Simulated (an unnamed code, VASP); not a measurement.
BiCl2: VASP beside the unnamed code

```
CELL_PARAMETERS angstrom
7.33092 0.00000 0.00000
0.00000 7.33092 0.00000
0.00000 0.00000 3.50799
ATOMIC_POSITIONS crystal
Bi 0.00000 0.00000 0.00000
Bi 0.50000 0.50000 0.50000
Cl 0.26413 0.26413 0.00000
Cl 0.73587 0.73587 0.00000
Cl 0.76413 0.23587 0.50000
Cl 0.23587 0.76413 0.50000
```

Alike in both runs: task relaxation of cell and atoms; functional PBE; k mesh 6 × 6 × 10; occupations gaussian, width 0.1 eV; no spin polarisation.

```csv
,VASP,unnamed code
version,VASP 6.6.1,unnamed code
potentials or method,"VASP PAW PBE potentials, release 64 (Bi_d, Cl)","scalar-relativistic, plane waves, PAW"
plane-wave cutoff (eV),600,420
valence electrons in the cell,58,58
```

VASP gave:

| Item | Value |
| --- | --- |
| gap on the k mesh at the Fermi level, each at its own relaxed structure (eV) | none |
| relaxed volume (Å³/atom) | 31.38 |
| relaxed length of the cell vector where the two differ most in proportion (Å) | 3.479 |

Question: Estimate the unnamed code's values.

Answer: gap on the k mesh at the Fermi level, each at its own relaxed structure (eV): none; relaxed volume (Å³/atom): 31.40; relaxed length of the cell vector where the two differ most in proportion (Å): 3.482.

A gap of «none» marks a metal or a gap that the smearing closes.

Spin-orbit coupling is off throughout.

How long it took:

|  | VASP | unnamed code |
| --- | --- | --- |
| wall time | not given | 81 s |
| run on | 1 core | 1 thread |
| processor | Intel Xeon 6975P-C (Granite Rapids) | Intel Xeon Platinum 8488C (Sapphire Rapids) |
| launch command | `mpirun -np 1 vasp_std > vasp.out` | `dft run input.yaml --threads 1 --pin off --max-ram 2560MiB --backend cpu --events-out ev --progress --plain --runs-dir out` |

Each run was timed once on a shared host, so it is rough. The unnamed code's time covers its whole relaxation, of 4 steps. The unnamed code was a development build. These times show the scale of the cost.
